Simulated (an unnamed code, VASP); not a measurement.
**Ga4SnS7 in VASP and in the unnamed code**

```xyz
24
Lattice="7.2690 0.0000 0.0000 0.0000 6.3610 0.0000 -3.5357 0.0000 11.8936" Properties=species:S:1:pos:R:3 pbc="T T T"
Ga    1.5655    2.6952    3.9351
Ga   -0.2023    3.6658    9.8819
Ga    3.4516    5.8845    3.8610
Ga    1.6837    0.4765    9.8078
Ga    1.6315    4.7895    6.7264
Ga    3.3993    1.5715    0.7796
Ga   -0.2279    5.9688    3.8275
Ga   -1.9957    0.3922    9.7743
Sn    5.2468    3.9439    6.1737
Sn    7.0146    2.4171    0.2269
S    -0.3047    1.7455    3.0668
S    -2.0725    4.6155    9.0136
S     3.5196    5.9840    6.1624
S     5.2875    0.3770    0.2156
S     3.5221    1.6936    3.1124
S     1.7542    4.6674    9.0592
S     1.6022    4.8098    2.9458
S    -0.1656    1.5512    8.8926
S    -0.2497    5.9513    6.1368
S     1.5182    0.4097    0.1900
S     5.2610    4.6553    3.2849
S     3.4932    1.7057    9.2317
S     1.7807    2.6298    6.1550
S     3.5485    3.7312    0.2082
```

Alike in both runs: functional PBE; k mesh 4 × 5 × 3; occupations fermi-dirac, width 0.02 eV; no spin polarisation.

The unnamed code relaxed the structure, and its values are those at the end. VASP's run is a single point on that final structure, the one shown.

```csv
,VASP,unnamed code
version,VASP 6.6.1,unnamed code
potentials or method,"VASP PAW PBE potentials, release 64 (Ga_d, Sn_d, S)","plane-wave PAW, scalar-relativistic"
plane-wave cutoff (eV),520,420
valence electrons in the cell,216,216
```

The unnamed code gave:

- gap on the k mesh at the Fermi level (eV): 2.31
- pressure (GPa): 2.0
- rms of the force components (eV/Å): 0.009

Question: What did VASP give for the same quantities?

Answer: gap on the k mesh at the Fermi level (eV): 2.32; pressure (GPa): 1.9; rms of the force components (eV/Å): 0.012.

The unnamed code's warnings: stress scf threshold loose.

How long it took:

- unnamed code: 6.5 min of wall time on 2 threads of an Intel Xeon at 2.5 GHz (Skylake/Cascade Lake), started by `dft run input.yaml --threads 2 --pin off --max-ram 5120MiB --backend cpu --events-out ev --progress --plain --runs-dir out`.

Each run was timed once on a shared host, so it is rough. The unnamed code's time covers its whole relaxation, of 3 steps. The unnamed code was a development build. These times show the scale of the cost.
